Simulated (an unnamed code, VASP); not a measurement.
# Two plane-wave programs on Li2BrF

File INCAR:

```
PREC = Accurate
ENCUT = 750
EDIFF = 1E-6
ISMEAR = 0
SIGMA = 0.01
LREAL = False
LASPH = True
NELM = 120
ALGO = Normal
ISIF = 2
LWAVE = False
LCHARG = False
GGA = PS
NBANDS = 18
GGA_COMPAT = False
```

File KPOINTS:

```
Automatic mesh
0
Gamma
  8 8 8
```

File POSCAR:

```
Li2BrF
1.0
    1.7353772108      1.0019204998      5.4684601349
   -1.7353772108      1.0019204998      5.4684601349
    0.0000000000     -2.0038409996      5.4684601349
F Br Li
1 1 2
Direct
    1.0000000000      0.0000000000      0.0000000000
    0.5000000000      0.5000000000      0.5000000000
    0.2670198432      0.2670198432      0.2670198432
    0.7329801568      0.7329801568      0.7329801568
```

Input for the unnamed code:

```yaml
crystal:
  lattice:
    - [1.7353772108, 1.0019204998, 5.4684601349]
    - [-1.7353772108, 1.0019204998, 5.4684601349]
    - [0.0, -2.0038409996, 5.4684601349]
  atoms:
    - { symbol: F, position: [1.0, 0.0, 0.0] }
    - { symbol: Br, position: [0.5, 0.5, 0.5] }
    - { symbol: Li, position: [0.2670198432, 0.2670198432, 0.2670198432] }
    - { symbol: Li, position: [0.7329801568, 0.7329801568, 0.7329801568] }
kpoints:
  mp_grid: { grid: [8, 8, 8] }
hamiltonian:
  xc: pbesol
scf:
  occupations: { method: fixed }
output:
  optics:
    e_range: [2, 20]
    de: 0.2
    sigma: 0.4
    scissors: 1.5
    scheme: fermi_dirac
    bands: { spectra_wanted_up_to: 20 }
    kdotp_interpolation: "off"
```

Alike in both runs: task single point; functional PBEsol; k mesh 8 × 8 × 8; no spin polarisation.

|  | VASP | unnamed code |
| --- | --- | --- |
| version | VASP 6.6.1 | unnamed code |
| potentials or method | VASP PAW PBE potentials, release 64 (F, Br, Li_sv) | plane waves, PAW |
| plane-wave cutoff (eV) | 750 | 420 |
| occupations | gaussian, width 0.01 eV | fixed |
| valence electrons in the cell | 20 | 20 |

```csv
,VASP,unnamed code,unnamed code less VASP
gap on the k mesh at the Fermi level (eV),3.31,3.31,+0.003
```

VASP's potentials were made for PBE, not for PBEsol.

Cost of the runs:

|  | unnamed code | VASP |
| --- | --- | --- |
| wall time | 5 s | not given |
| run on | 4 threads | 1 core |
| processor | Arm Neoverse V2 | Intel Xeon (Emerald Rapids) |
| launch command | `dft run input.yaml --threads 4 --pin off --max-ram 3686MiB --backend cpu --events-out ev --progress --plain --runs-dir out` | `mpirun -np 1 vasp_std > vasp.out` |

Each time is that of a single run on a host shared with other jobs, which can slow it. A time includes anything else that the run computed. The unnamed code was a development build.
